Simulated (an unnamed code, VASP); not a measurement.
One calculation of VH, two programs

INCAR

```
  PREC = Accurate
  ENCUT = 600
  EDIFF = 1E-6
  ISMEAR = -1
  SIGMA = 0.1
  LREAL = False
  LASPH = True
  NELM = 150
  ALGO = Normal
  ISIF = 3
  LWAVE = False
  LCHARG = False
  ISPIN = 2
  MAGMOM = 1.5 0
  LORBIT = 11
  LMAXMIX = 4
  GGA = PS
  IVDW = 12
  IBRION = 2
  NSW = 80
  EDIFFG = -0.02
```

KPOINTS

```
Automatic mesh
0
Gamma
  12 12 12
```

POSCAR

```
VH
1.0
    0.0000000000      1.9637500000      1.9637500000
    1.9637500000      0.0000000000      1.9637500000
    1.9637500000      1.9637500000      0.0000000000
V H
1 1
Direct
    0.0000000000      0.0000000000      0.0000000000
    0.5000000000      0.5000000000      0.5000000000
```

Input for the unnamed code:

```yaml
crystal:
  lattice:
    - [0.0, 1.96375, 1.96375]
    - [1.96375, 0.0, 1.96375]
    - [1.96375, 1.96375, 0.0]
  atoms:
    - { symbol: V, position: [0.0, 0.0, 0.0], spin: 1.5 }
    - { symbol: H, position: [0.5, 0.5, 0.5], spin: 0.0 }
kpoints:
  mp_grid:
    grid: [12, 12, 12]
hamiltonian:
  xc: pbesol
  dispersion: d3bj
magnetization:
  spin_polarized: true
scf:
  convergence:
    dr2_threshold: 1.0e-09
  occupations:
    method: fermi_dirac
    width: 0.1
relax:
  f_tol: 0.02
  max_steps: 60
  cell: {}
```

Alike in both runs: task relaxation of cell and atoms; functional PBEsol; dispersion D3(BJ); k mesh 12 × 12 × 12; occupations fermi-dirac, width 0.1 eV; collinear spin.

|  | VASP | unnamed code |
| --- | --- | --- |
| version | VASP 6.6.1 | unnamed code |
| potentials or method | VASP PAW PBE potentials, release 64 (V_sv, H), cutoff 600 eV | plane waves, PAW |
| valence electrons in the cell | 14 | 14 |

|  | VASP | unnamed code | unnamed code less VASP |
| --- | --- | --- | --- |
| net moment per atom (μB) | 0.00 | 0.00 | 0.000 |
| relaxed volume (Å³/atom) | 7.15 | 7.15 | -0.005 |
| relaxed length of the cell vector where the two differ most in proportion (Å) | 2.725 | 2.724 | -0.0006 |

VASP's potentials were made for PBE, not for PBEsol. The unnamed code's warnings: seeded moment not kept, stress scf threshold loose.
